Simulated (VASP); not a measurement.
# H2CO in VASP: a series of runs, part 2 of 2

VASP 6.6.1. Earlier steps stand in the parts before.

### 3 Single point, PBE

The input, INCAR:

```
SYSTEM = H2CO
  PREC = Accurate
  ENCUT = 520
  EDIFF = 1E-6
  ISMEAR = -1
  SIGMA = 0.02
  LREAL = Auto
  LASPH = .TRUE.
  NELM = 100
  ALGO = Normal
  ISIF = 2
  LWAVE = .FALSE.
  LCHARG = .FALSE.
  GGA = PE
  NBANDS = 70
```

The input, KPOINTS:

```
Automatic mesh
0
G
  1 1 1
  0 0 0
```

The input, POSCAR:

```
H2CO
1.0
    7.8729940000      0.0000000000      0.0000000000
    0.0000000000      7.8729940000      0.0000000000
    0.0000000000      0.0000000000      7.8729940000
O C H
8 8 16
Direct
    1.1017409641      0.5840217838      0.9562689874
    0.4542744476      0.2248826812     -0.0562683015
    0.6911982913     -0.0320716617      0.3221773064
    1.0126007971      0.6185829686      0.5267373505
    0.5648041901      0.7996322619      0.9176813802
    0.9797797382      1.0851272083      0.8290492791
    0.5056907194      0.5253020642      0.4645373793
    0.1660740501      1.0146330608      0.3390959018
    0.9501086880      0.5758927290      0.9195485225
    0.3531058197      0.3336214914     -0.0897244428
    0.7591648107      0.0229645799      0.1959356250
    1.0405444231      0.5223044753      0.4160424865
    0.4931668943      0.8469204981      0.7875529945
    0.9857876178      1.0030872626      0.6979936731
    0.5194593061      0.5146072765      0.3143530911
    0.2663535626      0.9398330546      0.2532200583
    0.9140868137      0.5922905568      0.7873751714
    0.8450914608      0.5598124424      1.0061864648
    0.3612856812      0.4641944348     -0.0245776893
    0.2498414199      0.3142006713     -0.1900420602
    0.8900934003      0.0913883587      0.2129431319
    0.7072023680      0.0091959933      0.0674965585
    0.9588601236      0.4955039976      0.3048649599
    1.1690978045      0.4776454802      0.4086247240
    0.4529661778      0.9830821667      0.7815832198
    0.4587962343      0.7583138003      0.6809226579
    0.8689451561      0.9447866974      0.6342695041
    1.0992641427      0.9858384244      0.6178970796
    0.5704691252      0.6163093735      0.2419536964
    0.4636482639      0.4099710987      0.2478345595
    0.3666584783      0.8670272072      0.3087643659
    0.2706086147      0.9244513587      0.1187350073
```

Potentials or basis: VASP PAW PBE potentials, release 64 (O, C, H).

Started as:

```sh
cat potpaw_PBE.64/O/POTCAR potpaw_PBE.64/C/POTCAR potpaw_PBE.64/H/POTCAR > POTCAR
mpirun -np 1 vasp_gam > vasp.out
```

It took 66 s on 1 thread of Intel Xeon Platinum 8488C (Sapphire Rapids), shared host; peak memory 0.46 GiB.

It converged, with:

```
Free energy            : -177.3246 eV
Pressure               : 2.3 GPa
Largest force          : 4.218 eV/Å
Band gap on the k mesh : 2.64 eV
```

Forces in eV/Å, atoms in the order of the input:
```
O   -0.895  0.028  0.577
O    1.010 -1.297  0.452
O   -0.762 -0.506  0.712
O   -1.804  2.469  2.906
O   -0.006 -0.339 -0.386
O    0.121 -0.098  0.103
O   -0.050  0.132  2.967
O   -1.550  1.430  0.729
C    1.411  0.421 -0.726
C   -0.978  1.856 -0.536
C    2.098  1.125  0.127
C    1.284 -1.082 -2.697
C   -0.344  0.156  0.386
C   -1.060 -0.184 -0.851
C   -0.582 -0.078 -0.951
C    1.097 -1.226  0.006
H   -0.309 -0.021 -0.715
H   -0.495 -0.237  1.048
H   -0.295 -0.848 -0.606
H    0.472  0.207  0.643
H   -1.152 -0.515 -0.491
H   -0.174 -0.030 -0.307
H   -0.611 -0.187  0.022
H    1.125 -1.244 -0.343
H    0.055 -0.207 -0.354
H    0.278  0.176  0.264
H    0.368  0.245  0.599
H    0.523  0.038  0.215
H    0.960  1.203 -1.085
H   -0.274 -1.257 -0.881
H    1.175 -0.653  0.938
H   -0.636  0.523 -1.763
```

Stress tensor (GPa, compression positive):
```
 1.54 -1.48 -1.02
-1.48  1.73  0.18
-1.02  0.18  3.66
```

Levels at points of the mesh, in eV from the valence-band top:
| k point | band 45 | band 46 | band 47 | band 48 | band 49 | band 50 | band 51 | band 52 |
| --- | --- | --- | --- | --- | --- | --- | --- | --- |
| (0.00, 0.00, 0.00) | -0.65 | -0.38 | -0.36 | 0.00 | 2.64 | 2.68 | 2.91 | 3.00 |

Caveat: the k points lie up to 0.80 Å⁻¹ apart.

### 4 Single point, PBE

The input, INCAR:

```
ALGO     = Normal         # electronic algorithm
EDIFF    = 1E-7           # SCF threshold, eV
ENCUT    = 520            # plane-wave cutoff, eV
GGA      = PE             # functional
ISIF     = 2              # what is computed and relaxed
ISMEAR   = -1             # smearing method
LASPH    = True           # aspherical terms in the spheres
LCHARG   = False          # write CHGCAR
LREAL    = Auto         
LWAVE    = False          # write WAVECAR
NBANDS   = 70             # bands
NELM     = 60             # most SCF steps
PREC     = Accurate       # precision mode
SIGMA    = 0.02           # smearing width, eV
```

The input, KPOINTS:

```
k-points
0
Gamma
  1 1 1
```

The input, POSCAR:

```
H2CO
1.0
    7.8729940000      0.0000000000      0.0000000000
    0.0000000000      7.8729940000      0.0000000000
    0.0000000000      0.0000000000      7.8729940000
O C H
8 8 16
Direct
    1.1036843163      0.5784584619      0.9675353493
    0.4431732070      0.2112919177     -0.0453194807
    0.6971553643     -0.0434650401      0.3061986329
    1.0532968779      0.6236382245      0.4823831950
    0.5826373042      0.8096157574      0.8982859634
    0.9345745723      1.0635979146      0.8270424187
    0.4473266460      0.5153185688      0.4806938758
    0.1569161618      1.0560404339      0.3222535163
    0.9545796682      0.5549731144      0.9301289954
    0.3541346532      0.3327323760     -0.0845802753
    0.7632928464      0.0239680101      0.1823067565
    1.0513535257      0.4895723279      0.3928238736
    0.5252258544      0.8568785903      0.7614130025
    0.9719174179      0.9722349592      0.7083836213
    0.5079262095      0.5234222203      0.3335960881
    0.2671537664      0.9645377603      0.2490158128
    0.9097174468      0.5115080743      0.8077486151
    0.8559640716      0.5971171831      1.0267250299
    0.4044839867      0.4578055058     -0.0984758784
    0.2262163543      0.3178460443     -0.1375461483
    0.8990734656      0.0691858777      0.1882511278
    0.6978793582      0.0407595890      0.0524832103
    1.0084854631      0.3672681575      0.4405185626
    1.0904873038      0.5088915348      0.2565351885
    0.5269151736      0.9921257402      0.7268137128
    0.4807573840      0.7713710947      0.6558242011
    0.8728064571      0.8628102600      0.6645756367
    1.0954409466      0.9799067547      0.6347267634
    0.5522930667      0.6456247776      0.2762354449
    0.5423095712      0.3998478851      0.2645499285
    0.3551380834      0.8805290592      0.3380162617
    0.2723995471      0.9574629423      0.1103646211
```

Started as:

```sh
cat potpaw_PBE.64/O/POTCAR potpaw_PBE.64/C/POTCAR potpaw_PBE.64/H/POTCAR > POTCAR
mpirun -np 1 vasp_gam > vasp.out
```

Run time: 74 s. Hardware: 1 thread of Intel Xeon Platinum 8488C (Sapphire Rapids), shared host; peak memory 0.45 GiB.

The run converged. Its results:

```yaml
Free_energy: -177.3364 eV
Pressure: -1.8 GPa
Largest_force: 4.089 eV/Å
Band_gap_on_the_k_mesh: 2.20 eV
```

Forces on the atoms (eV/Å):
```
O   -0.188 -0.278 -0.384
O   -0.244  0.186  0.434
O   -0.039  0.162 -0.322
O   -0.206 -2.815 -1.189
O   -0.475 -0.312 -0.471
O    0.353  0.251 -0.099
O    0.704  0.314 -2.342
O    2.094 -1.360 -1.458
C   -0.016  1.416  1.727
C    0.355 -1.443 -1.137
C    0.072  0.133 -0.791
C    0.351  4.017  0.677
C    0.556 -0.180 -0.256
C   -1.189 -1.627 -0.646
C    0.253 -1.007  2.113
C   -1.484  0.478  3.351
H   -0.073 -0.475 -0.802
H    0.071 -0.470 -0.533
H    0.570  1.428  0.341
H   -0.537 -0.275  0.220
H   -0.385 -0.085  0.074
H    0.301 -0.193  1.201
H   -0.073 -0.583  0.238
H   -0.128 -0.649  0.398
H   -0.139  0.485  0.084
H   -0.020 -0.196  0.574
H    1.494  1.425  0.318
H   -0.565  0.018  0.295
H   -0.377 -0.141  0.028
H   -0.474  0.830  0.183
H   -0.871  0.994 -1.515
H    0.309 -0.049 -0.311
```

Stress tensor (GPa, compression positive):
```
-1.28  0.35  0.36
 0.35 -1.47 -0.43
 0.36 -0.43 -2.77
```

Levels at points of the mesh, in eV from the valence-band top:
| k point | band 45 | band 46 | band 47 | band 48 | band 49 | band 50 | band 51 | band 52 |
| --- | --- | --- | --- | --- | --- | --- | --- | --- |
| (0.00, 0.00, 0.00) | -0.60 | -0.52 | -0.49 | 0.00 | 2.20 | 2.49 | 2.64 | 2.73 |

Caveat: the k points lie up to 0.80 Å⁻¹ apart.

### 5 Single point, PBE

The input, INCAR:

```
SYSTEM = H2CO
PREC = Accurate ; ENCUT = 520
EDIFF = 1E-6 ; ISMEAR = -1
SIGMA = 0.02 ; LREAL = Auto
LASPH = .True. ; NELM = 100
ALGO = Normal ; ISIF = 2
LWAVE = .False. ; LCHARG = .True.
GGA = PE ; LELF = .True.
LVHAR = .True. ; NBANDS = 70
```

The input, KPOINTS:

```
regular mesh
0
Gamma
  1 1 1
  0 0 0
```

The input, POSCAR:

```
H2CO
1.0
    7.8729940000      0.0000000000      0.0000000000
    0.0000000000      7.8729940000      0.0000000000
    0.0000000000      0.0000000000      7.8729940000
O C H
8 8 16
Direct
    1.0827647017      0.5813925427      0.9509978034
    0.4828531560      0.2144927330     -0.0448495198
    0.7092219301     -0.0541344246      0.3080530736
    1.0617307723      0.6389945172      0.4517849245
    0.5875528420      0.8034300547      0.8787635301
    0.9135152396      1.0230796569      0.8085742222
    0.4675095650      0.5011562310      0.4893563999
    0.1833609933      1.0968000230      0.3234347695
    0.9316277899      0.5895851057      0.9450026254
    0.3765784656      0.3177190279     -0.0759177512
    0.7624926426      0.0222913926      0.1877557636
    1.0431990676      0.4943989542      0.4037091861
    0.5785473735      0.8626578402      0.7356032533
    0.9636994516      0.9480129161      0.6795127749
    0.5481396277      0.5246288769      0.3639784306
    0.2758162905      0.9923543699      0.2599138269
    0.8684497918      0.5842504135      0.8278807275
    0.8451041624      0.5881879244      1.0746356469
    0.4231935144      0.4481522531     -0.1245523622
    0.2352091212      0.3026929780     -0.0353232836
    0.8598507760      0.1251493396      0.2027437084
    0.7214409156      0.0107709977      0.0555189042
    1.1408366372      0.3888101528      0.4246160990
    0.9326058168      0.4579579255      0.3169823323
    0.5852792470      0.9957838149      0.7031759455
    0.5730348581      0.7813037835      0.6210597900
    0.9359844552      0.8140994392      0.6369368502
    1.0579837861      0.9939039710      0.5738350620
    0.5926207997      0.6561544439      0.3131464345
    0.5849998107      0.4127146547      0.2849868805
    0.3744826936      0.9252896674      0.3321608018
    0.2761338317      0.9753087580      0.1142259222
```

Started as:

```sh
cat potpaw_PBE.64/O/POTCAR potpaw_PBE.64/C/POTCAR potpaw_PBE.64/H/POTCAR > POTCAR
mpirun -np 1 vasp_gam > vasp.out
```

Wall time 68 s (1 thread of Intel Xeon Platinum 8488C (Sapphire Rapids), shared host); peak memory 0.45 GiB.

The run converged. Its results:

| Item | Value |
| --- | --- |
| Free energy | -177.1290 eV |
| Pressure | 0.5 GPa |
| Largest force | 3.779 eV/Å |
| Band gap on the k mesh | 2.86 eV |

Forces in eV/Å, atoms in the order of the input:
```
O    1.918  0.107  0.324
O    1.263 -2.019  0.364
O   -0.737 -1.211  1.433
O    0.023  0.432  0.368
O   -0.231  0.177 -0.207
O    0.792 -0.844 -1.799
O   -1.240  0.095  2.165
O   -0.787  0.586  0.679
C   -1.638 -0.460  3.374
C   -1.383  2.783  0.300
C    1.017  1.911 -1.264
C    0.337 -1.190 -1.067
C    0.262 -1.096 -0.089
C    0.883  0.217 -0.453
C    1.512  0.710 -2.517
C    0.652  0.026 -2.065
H   -1.402  0.138 -1.763
H    1.047  0.213 -1.877
H   -0.940 -0.765 -0.005
H    1.061  0.071 -0.679
H    0.119 -0.077  0.236
H   -0.384 -0.600 -0.251
H   -0.632  0.647  0.155
H    0.325  0.077  0.526
H   -0.115  1.150  0.326
H   -0.183 -0.379 -0.012
H   -0.665  0.200  0.830
H   -0.793  0.599  1.379
H   -0.406 -0.889  0.578
H    0.167  0.053 -0.275
H    0.139 -0.418  0.237
H    0.018 -0.243  1.048
```

Stress tensor (GPa, compression positive):
```
 1.09 -0.48  0.90
-0.48  0.73 -0.16
 0.90 -0.16 -0.32
```

Levels at points of the mesh, in eV from the valence-band top:
```csv
k point,band 44,band 45,band 46,band 47,band 48,band 49,band 50,band 51,band 52,band 53
"(0.00, 0.00, 0.00)",-0.42,-0.28,-0.22,-0.18,0.00,2.86,3.01,3.10,3.18,3.29
```

Caveat: the k points lie up to 0.80 Å⁻¹ apart.

### 6 Overview

```tsv
cell	gap on the mesh (eV)	pressure (GPa)	largest force (eV/Å)
as given, atomic positions A	2.88	0.0	0.83
as given, atomic positions B	2.64	2.3	4.22
as given, atomic positions C	2.20	-1.8	4.09
as given, atomic positions D	2.86	0.5	3.78
```

Alike in all rows: task single point; level PBE; potentials or basis VASP PAW PBE potentials, release 64 (O, C, H); no spin polarisation; k mesh 1 × 1 × 1; cutoff (eV) 520; smearing fermi-dirac 0.02 eV.

Caveats: all runs use coarse meshes.

Total energies depend on the potentials used, so only differences within one code and one set of settings carry meaning.
